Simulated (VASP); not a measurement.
# Ti (P6/mmm) in VASP: notebook

Runs on Ti. Level: PBEsol. Tasks: single point.

Everything below comes from runs of VASP 6.6.1. Logs are shortened: lines on timing, memory, paths and dates and some standing lists are left out, and cuts for length are marked.

## Step 1: The cell of the first run

It takes space group P6/mmm (No. 191, hexagonal). The conventional cell has a = 4.401 Å, b = 4.401 Å, c = 2.737 Å, α = 90.00°, β = 90.00°, γ = 120.00°. Within 3.6 Å of Ti (site symmetry 6/mmm) lie 14 Ti at 2.74 to 2.89 Å. Within 3.4 Å of Ti (site symmetry -6m2) lie 11 Ti at 2.54 to 2.89 Å.

This isn't the form of Ti at room conditions, which is hcp.

## Step 2: Single point, PBEsol

Contents of INCAR:

```
SYSTEM = Ti
PREC     = Accurate       ! precision mode
ENCUT    = 520            ! plane-wave cutoff, eV
EDIFF    = 1E-6           ! SCF threshold, eV
ISMEAR   = -1             ! smearing method
SIGMA    = 0.05           ! smearing width, eV
LREAL    = .FALSE.        ! projectors in reciprocal space
LASPH    = .TRUE.         ! aspherical terms in the spheres
NELM     = 60             ! most SCF steps
ALGO     = Normal         ! electronic algorithm
ISIF     = 2              ! what is computed and relaxed
LWAVE    = .FALSE.        ! write WAVECAR
LCHARG   = .TRUE.         ! write CHGCAR
GGA      = PS             ! functional
LELF     = .TRUE.         ! ELF
LVHAR    = .TRUE.       
NBANDS   = 25             ! bands
```

Contents of KPOINTS:

```
regular mesh
0
G
  7 7 10
  0 0 0
```

Contents of POSCAR:

```
Ti
1.0
    4.4005010159      0.0000000000      0.0000000000
   -2.2002505079      3.8109456691      0.0000000000
    0.0000000000      0.0000000000      2.7368785240
Ti
3
Direct
    0.0000000000      0.0000000000      0.0000000000
    0.3333333333      0.6666666667      0.5000000000
    0.6666666667      0.3333333333      0.5000000000
```

Potentials or basis: VASP PAW PBE potentials, release 64 (Ti_sv).

Started as:

```console
> cat potpaw_PBE.64/Ti_sv/POTCAR > POTCAR
> mpirun -np 1 vasp_std > vasp.out
```

OUTCAR:

```text
SYSTEM = Ti
   PREC = Accurate
   ENCUT = 520
   EDIFF = 1E-6
   ISMEAR = -1
   LREAL = .FALSE.
   LASPH = .TRUE.
   NELM = 60
   ISIF = 2
   GGA = PS

 ion  position               nearest neighbor table
   1  0.000  0.000  0.000-   2 2.89   3 2.89   2 2.89   3 2.89   2 2.89   2 2.89   3 2.89   3 2.89
                             3 2.89   3 2.89   2 2.89   2 2.89
   2  0.333  0.667  0.500-   3 2.54   3 2.54   3 2.54   1 2.89   1 2.89   1 2.89   1 2.89   1 2.89
                             1 2.89
   3  0.667  0.333  0.500-   2 2.54   2 2.54   2 2.54   1 2.89   1 2.89   1 2.89   1 2.89   1 2.89
                             1 2.89

  LATTYP: Found a hexagonal cell.
 ALAT       =     4.4005010159
 C/A-ratio  =     0.6219470270

  Lattice vectors:

 A1 = (   4.4005010159,   0.0000000000,   0.0000000000)
 A2 = (  -2.2002505079,   3.8109456691,   0.0000000000)
 A3 = (   0.0000000000,   0.0000000000,   2.7368785240)

Analysis of symmetry for initial positions (statically):
=====================================================================
 Subroutine PRICEL returns:
 Original cell was already a primitive cell.

 Routine SETGRP: Setting up the symmetry group for a
 hexagonal supercell.

 Subroutine GETGRP returns: Found 24 space group operations
 (whereof 24 operations were pure point group operations)
 out of a pool of 24 trial point group operations.

The static configuration has the point symmetry D_6h.

Analysis of symmetry for dynamics (positions and initial velocities):
=====================================================================
 Subroutine PRICEL returns:
 Original cell was already a primitive cell.

 Routine SETGRP: Setting up the symmetry group for a
 hexagonal supercell.

 Subroutine GETGRP returns: Found 24 space group operations
 (whereof 24 operations were pure point group operations)
 out of a pool of 24 trial point group operations.

The dynamic configuration has the point symmetry D_6h.

 Subroutine INISYM returns: Found 24 space group operations
 (whereof 24 operations are pure point group operations),
 and found     1 'primitive' translations

----------------------------------------------------------------------------------------

                                     Primitive cell

  volume of cell :      45.8976

  direct lattice vectors                    reciprocal lattice vectors
     4.400501016  0.000000000  0.000000000     0.227246851  0.131201031  0.000000000
    -2.200250508  3.810945669  0.000000000     0.000000000  0.262402062  0.000000000
     0.000000000  0.000000000  2.736878524     0.000000000  0.000000000  0.365379753

  length of vectors
     4.400501016  4.400501016  2.736878524     0.262402062  0.262402062  0.365379753

  position of ions in fractional coordinates (direct lattice)
     0.000000000  0.000000000  0.000000000
     0.333333333  0.666666667  0.500000000
     0.666666667  0.333333333  0.500000000

  ion indices of the primitive-cell ions
   primitive index   ion index
                 1           1
                 2           2
                 3           3

----------------------------------------------------------------------------------------

 KPOINTS: regular mesh

Automatic generation of k-mesh.
 Grid dimensions read from file:
 generate k-points for:    7    7   10

 Generating k-lattice:

  Cartesian coordinates                     Fractional coordinates (reciprocal lattice)
     0.032463836  0.018743004  0.000000000     0.142857143  0.000000000  0.000000000
     0.000000000  0.037486009  0.000000000     0.000000000  0.142857143  0.000000000
     0.000000000  0.000000000  0.036537975     0.000000000  0.000000000  0.100000000

  Length of vectors
     0.037486009  0.037486009  0.036537975

  Shift w.r.t. Gamma in fractional coordinates (k-lattice)
     0.000000000  0.000000000  0.000000000

 Subroutine IBZKPT returns following result:
 ===========================================

 Found     48 irreducible k-points:

 Following reciprocal coordinates:
            Coordinates               Weight
  0.000000  0.000000  0.000000      1.000000
  0.142857  0.000000  0.000000      6.000000
  0.285714  0.000000  0.000000      6.000000
  0.428571  0.000000  0.000000      6.000000
  0.142857  0.142857  0.000000      6.000000
  0.285714  0.142857  0.000000     12.000000
[... 16 lines left out ...]
  0.428571  0.142857  0.200000     12.000000
  0.285714  0.285714  0.200000     12.000000
 [... further k-points ...]
   k-points           NKPTS =     48   k-points in BZ     NKDIM =     48   number of bands    NBANDS=     25
   number of dos      NEDOS =    301   number of ions     NIONS =      3
   total plane-waves  NPLWV =  25920
   dimension x,y,z NGX =    36 NGY =   36 NGZ =   20
   dimension x,y,z NGXF=    72 NGYF=   72 NGZF=   40
   ions per type =               3
   NGX,Y,Z   is equivalent  to a cutoff of  13.60, 13.60, 12.15 a.u.
   NGXF,Y,Z  is equivalent  to a cutoff of  27.20, 27.20, 24.30 a.u.
 SYSTEM =  Ti
   PREC   = accura    normal or accurate (medium, high low for compatibility)
   ISTART =      0    job   : 0-new  1-cont  2-samecut
   ICHARG =      2    charge: 1-file 2-atom 10-const
   ISPIN  =      1    spin polarized calculation?
   LNONCOLLINEAR =      F non collinear calculations
   LSORBIT =      F    spin-orbit coupling
   LASPH  =      T    aspherical Exc in radial PAW
   ENCUT  =  520.0 eV  38.22 Ry    6.18 a.u.   8.18  8.18  5.09*2*pi/ulx,y,z
   NELM   =     60;   NELMIN=  2; NELMDL= -5     # of ELM steps
   EDIFF  = 0.1E-05   stopping-criterion for ELM
   LREAL  =      F    real-space projection
   EDIFFG = 0.1E-04   stopping-criterion for IOM
   NSW    =      0    number of steps for IOM
   IBRION =     -1    ionic relax: 0-MD 1-quasi-New 2-CG
   NFREE  =      0    steps in history (QN), initial steepest desc. (CG)
   ISIF   =      2    stress and relaxation
   ISYM   =      2    0-nonsym 1-usesym 2-fastsym
   POTIM  = 0.5000    time-step for ionic-motion
   TEBEG  =    0.0;   TEEND  =   0.0 temperature during run
   PSTRESS=    0.0 pullay stress
   NELECT =      36.0000    total number of electrons
   NUPDOWN=      -1.0000    fix difference up-down
   EMIN   =  10.00;   EMAX   =-10.00  energy-range for DOS
   EFERMI =   0.00;   METHOD = LEGACY
   ISMEAR =    -1;   SIGMA  =   0.05  broadening in eV -4-tet -1-fermi 0-gaus
   EFERMI_NEDOS =   21; number of points for ismear=-14 and -15
   IALGO  =     38    algorithm
   IMIX   =      4    mixing-type and parameters
     AMIX     =   0.40;   BMIX     =  1.00
     AMIX_MAG =   1.60;   BMIX_MAG =  1.00
  volume/ion in A,a.u.               =      15.30       103.24
  Fermi-wavevector in a.u.,A,eV,Ry     =   1.509775  2.853061 31.013395  2.279420
  Thomas-Fermi vector in A             =   2.620052
   LORBIT       =      0    0 simple, 1 ext, 2 COOP (PROOUT), +10 PAW based schemes
   GGA     = PS    functional components
   LHFCALC =     F    Hartree Fock is set to
   AEXX    =    0.0000 exact exchange contribution
   IVDW    =     0    specifies the selected vdW correction
   LEPSILON=     F    determine dielectric tensor
   LRPA    =     F    only Hartree local field effects (RPA)
 non-spin polarized calculation
  energy-cutoff  :      520.00
  volume of cell :       45.90
 maximum number of plane-waves:      1258
 NGX is ok and might be reduce to    36

 number of electron      36.0000001 magnetization

 Free energy of the ion-electron system (eV)
  ---------------------------------------------------
  ext. energy  EPLUGINS =         0.00000000
  ---------------------------------------------------
  free energy    TOTEN  =       -24.97458620 eV

  energy without entropy =      -24.95225831  energy(sigma->0) =      -24.96342226

 E-fermi :   9.5052     XC(G=0): -12.2554

 val. band max:        9.5010335485   @ k =   0.2857   0.1429   0.1000
 cond. band min:       9.5109024482   @ k =   0.0000   0.0000   0.0000
 fundamental gap:      0.0098688997
 Fermi energy:         9.5051545599

 k-point     1 :       0.0000    0.0000    0.0000
  band No.  band energies     occupation
      1     -46.9520      2.00000
      2     -46.6901      2.00000
      3     -46.4562      2.00000
      4     -23.4087      2.00000
      5     -23.4087      2.00000
      6     -23.3880      2.00000
[... 17 lines left out ...]
     24      11.5183      0.00000
     25      11.5830      0.00000

 k-point     2 :       0.1429    0.0000    0.0000
  band No.  band energies     occupation
      1     -46.9443      2.00000
      2     -46.6862      2.00000
      3     -46.4687      2.00000
      4     -23.5376      2.00000
      5     -23.5045      2.00000
      6     -23.2546      2.00000
[... 17 lines left out ...]
     24      11.1771      0.00000
     25      12.0870      0.00000

 k-point     3 :       0.2857    0.0000    0.0000
  band No.  band energies     occupation
      1     -46.9270      2.00000
      2     -46.6717      2.00000
      3     -46.5019      2.00000
      4     -23.6464      2.00000
      5     -23.5035      2.00000
      6     -23.1348      2.00000
[... 17 lines left out ...]
     24      11.6583      0.00000
     25      12.5571      0.00000

 k-point     4 :       0.4286    0.0000    0.0000
  band No.  band energies     occupation
      1     -46.9138      2.00000
      2     -46.6486      2.00000
      3     -46.5396      2.00000
      4     -23.7060      2.00000
      5     -23.4023      2.00000
      6     -23.1715      2.00000
[... 17 lines left out ...]
     24      12.0052      0.00000
     25      12.3374      0.00000
[... 477 lines left out ...]
 k-point    22 :       0.2857    0.1429    0.2000
  band No.  band energies     occupation
      1     -46.8862      2.00000
      2     -46.6274      2.00000
      3     -46.5027      2.00000
      4     -23.5778      2.00000
      5     -23.4590      2.00000
      6     -23.2470      2.00000
[... 17 lines left out ...]
     24      11.9538      0.00000
     25      12.2742      0.00000

 k-point    23 :       0.4286    0.1429    0.2000
  band No.  band energies     occupation
      1     -46.8821      2.00000
      2     -46.6049      2.00000
      3     -46.5299      2.00000
      4     -23.5970      2.00000
      5     -23.3792      2.00000
      6     -23.3410      2.00000
[... 17 lines left out ...]
     24      12.1237      0.00000
     25      12.5016      0.00000

 k-point    24 :       0.2857    0.2857    0.2000
  band No.  band energies     occupation
      1     -46.8815      2.00000
      2     -46.5928      2.00000
      3     -46.5427      2.00000
      4     -23.5385      2.00000
      5     -23.4447      2.00000
      6     -23.3593      2.00000
[... 17 lines left out ...]
     24      12.3515      0.00000
     25      12.4392      0.00000

 [... further k-points ...]

------------------------ aborting loop because EDIFF is reached ----------------------------------------

  FORCE on cell =-STRESS in cart. coord.  units (eV):
  Direction    XX          YY          ZZ          XY          YZ          ZX
  --------------------------------------------------------------------------------------
  -------------------------------------------------------------------------------------
  Total        2.7616785      2.7616785      2.7585554      0.0000000      0.0000000      0.0000000
  in kB       96.4036084     96.4036084     96.2945907      0.0000000      0.0000000      0.0000000
  external PRESSURE =      96.3672692 kB  Pullay stress =       0.0000000 kB

 VOLUME and BASIS-vectors are now :
 -----------------------------------------------------------------------------
  energy-cutoff  :      520.00
  volume of cell :       45.90
      direct lattice vectors                 reciprocal lattice vectors
     4.400501016  0.000000000  0.000000000     0.227246851  0.131201031  0.000000000
    -2.200250508  3.810945669  0.000000000     0.000000000  0.262402062  0.000000000
     0.000000000  0.000000000  2.736878524     0.000000000  0.000000000  0.365379753

 POSITION                                       TOTAL-FORCE (eV/Angst)
 -----------------------------------------------------------------------------------
      0.00000      0.00000      0.00000        -0.000000      0.000000      0.000000
     -0.00000      2.54063      1.36844        -0.000000      0.000000     -0.000000
      2.20025      1.27032      1.36844         0.000000      0.000000      0.000000
 -----------------------------------------------------------------------------------
    total drift:                                0.000000      0.000000     -0.000000

  FREE ENERGIE OF THE ION-ELECTRON SYSTEM (eV)
  ---------------------------------------------------
  free  energy   TOTEN  =       -24.9745862041 eV

  energy  without entropy=      -24.9522583092  energy(sigma->0) =      -24.96342226
```

Wall time 50 s (1 thread of Intel Xeon Platinum 8559C (Emerald Rapids), shared host); peak memory 0.18 GiB.

What came out:

| Item | Value |
| --- | --- |
| Free energy | -24.9746 eV |
| Pressure | 9.6 GPa |
| Band gap on the k mesh | zero (bands 18 and 19 overlap by 0.37 eV) |

Levels at points of the mesh, in eV from the Fermi level:
| k point | band 16 | band 17 | band 18 | band 19 | band 20 | band 21 |
| --- | --- | --- | --- | --- | --- | --- |
| (0.00, 0.00, 0.00) | -0.73 | -0.63 | -0.63 | 0.01 | 0.76 | 1.42 |
| (0.00, 0.00, 0.50) | -1.90 | -1.90 | -1.72 | 1.15 | 1.15 | 1.42 |

Caveat: the cell stands under pressure; the PAW data sets were made with another functional, which shifts forces and pressure a little.

[end of part 1 of 2]

The gap in the log of VASP goes by the Fermi energy; the results here count the filled bands.